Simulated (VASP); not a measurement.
CoBr4:

```xyz
5
Lattice="5.6591 0.0000 0.0000 0.0000 5.6591 0.0000 0.0000 0.0000 5.6591" Properties=species:S:1:pos:R:3 pbc="T T T"
Co    0.0000    0.0000    0.0000
Br    1.3796    4.2795    4.2795
Br    4.2795    1.3796    4.2795
Br    4.2795    4.2795    1.3796
Br    1.3796    1.3796    1.3796
```

The cell was generated, and may not be a known phase.

```yaml
Program: VASP 6.6.1
Task: relaxation of cell and atoms
Functional: PBE
Potentials_or_basis: VASP PAW PBE potentials, release 64 (Co, Br)
Cutoff: 600 eV
k_mesh: 4 × 4 × 4
Occupations: gaussian, width 0.1 eV
Spin: collinear spin, ferromagnetic start
Starting_moments: "[3.0, 0.0, 0.0, 0.0, 0.0] μB"
```

At the start: pressure -2.4 GPa; volume 36.25 Å³/atom.

How do energy, volume and symmetry change on relaxing?

Over 15 steps the energy falls by 55.1 meV/atom and the volume is 44.75 Å³/atom (+23.5 %); space group P-43m (No. 215, to 0.1 Å) before and after; moment 5.00 μB per cell.

The path:
| step | energy change (eV) | largest force (eV/Å) | pressure (GPa) | volume (Å³) |
| --- | --- | --- | --- | --- |
| 1 | 0.0000 | 0.9915 | -2.37 | 181.24 |
| 2 | -0.1943 | 0.0380 | 0.56 | 167.54 |
| 3 | -0.1957 | 0.1263 | 0.26 | 168.53 |
| 4 | -0.1956 | 0.1042 | 0.28 | 168.28 |
| 5 | -0.2007 | 0.0952 | 0.33 | 169.46 |
| 6 | -0.2056 | 0.0859 | 0.33 | 170.69 |
| 7 | -0.2148 | 0.0674 | 0.34 | 173.15 |
| 8 | -0.2304 | 0.0282 | 0.33 | 178.16 |
| 9 | -0.2518 | 0.0568 | 0.39 | 188.45 |
| 10 | -0.2613 | 0.2725 | 0.70 | 210.22 |
| 11 | -0.2650 | 0.2334 | 0.56 | 212.07 |
| 12 | -0.2687 | 0.1866 | 0.43 | 214.30 |
| 13 | -0.2737 | 0.0958 | 0.24 | 218.80 |
| 14 | -0.2745 | 0.0746 | -0.18 | 228.00 |
| 15 | -0.2756 | 0.0034 | 0.01 | 223.76 |

Final structure:
```
Co Br
1.0
     6.07103    0.00000    0.00000
     0.00000    6.07103    0.00000
     0.00000    0.00000    6.07103
Co Br
1 4
Direct
  0.00000 0.00000 0.00000
  0.21687 0.78313 0.78313
  0.78313 0.21687 0.78313
  0.78313 0.78313 0.21687
  0.21687 0.21687 0.21687
```

Caveat: the volume moved by over 15 % at a fixed basis, so the end points are rough.

Run time: the PBE cell relaxation behind this (5 atoms in its input) took 23 min of wall time on one MPI rank of Intel Xeon Platinum 8488C (Sapphire Rapids). The command was `mpirun -np 1 vasp_std > vasp.out`. The host was shared with other jobs.
